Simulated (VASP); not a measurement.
A run of VASP 6.6.1 is set up as follows.

The input INCAR:

```
  ALGO = Normal
  EDIFF = 1E-6
  ENCUT = 520
  GGA = PE
  ISIF = 2
  ISMEAR = 0
  LASPH = T
  LCHARG = T
  LELF = T
  LREAL = Auto
  LVHAR = T
  LWAVE = F
  NBANDS = 56
  NELM = 60
  PREC = Accurate
  SIGMA = 0.1
```

KPOINTS

```
k-points
0
Gamma
  4 4 4
```

File POSCAR:

```
RbCaZnC6N6
1.0
    0.0000000000      5.2970000000      5.2970000000
    5.2970000000      0.0000000000      5.2970000000
    5.2970000000      5.2970000000      0.0000000000
Rb Ca Zn C N
1 1 1 6 6
Direct
    0.7500000000      0.7500000000      0.7500000000
    0.5000000000      0.5000000000      0.5000000000
    0.0000000000      0.0000000000      0.0000000000
    0.8190485200      0.1809514800      0.1809514800
    0.1809514800      0.1809514800      0.8190485200
    0.8190485200      0.1809514800      0.8190485200
    0.1809514800      0.8190485200      0.8190485200
    0.8190485200      0.8190485200      0.1809514800
    0.1809514800      0.8190485200      0.1809514800
    0.7086086500      0.2913913500      0.2913913500
    0.2913913500      0.2913913500      0.7086086500
    0.7086086500      0.2913913500      0.7086086500
    0.2913913500      0.7086086500      0.7086086500
    0.7086086500      0.7086086500      0.2913913500
    0.2913913500      0.7086086500      0.2913913500
```

Potentials or basis: VASP PAW PBE potentials, release 64 (Rb_sv, Ca_sv, Zn, C, N).

The run is started by

```sh
$ cat potpaw_PBE.64/Rb_sv/POTCAR potpaw_PBE.64/Ca_sv/POTCAR potpaw_PBE.64/Zn/POTCAR potpaw_PBE.64/C/POTCAR potpaw_PBE.64/N/POTCAR > POTCAR
$ mpirun -np 1 vasp_std > vasp.out
```

(1) Estimate the pressure.

(2) Predict the largest force.

(3) What does it give for the band gap on the k mesh?

## Answers

(1) 11.5 GPa.

(2) 2.597 eV/Å.

(3) zero (an odd number of electrons rules out a gap without spin polarisation).

Caveat: the cell stands under pressure; an odd number of electrons without spin polarisation forces a metal; a magnetic or distorted state may lie lower.

Cost: the PBE single point behind this (15 atoms in its input) took 2.5 min (wall time) on one MPI rank of Intel Xeon 6975P-C (Granite Rapids). The host was shared with other jobs, which can slow a run.
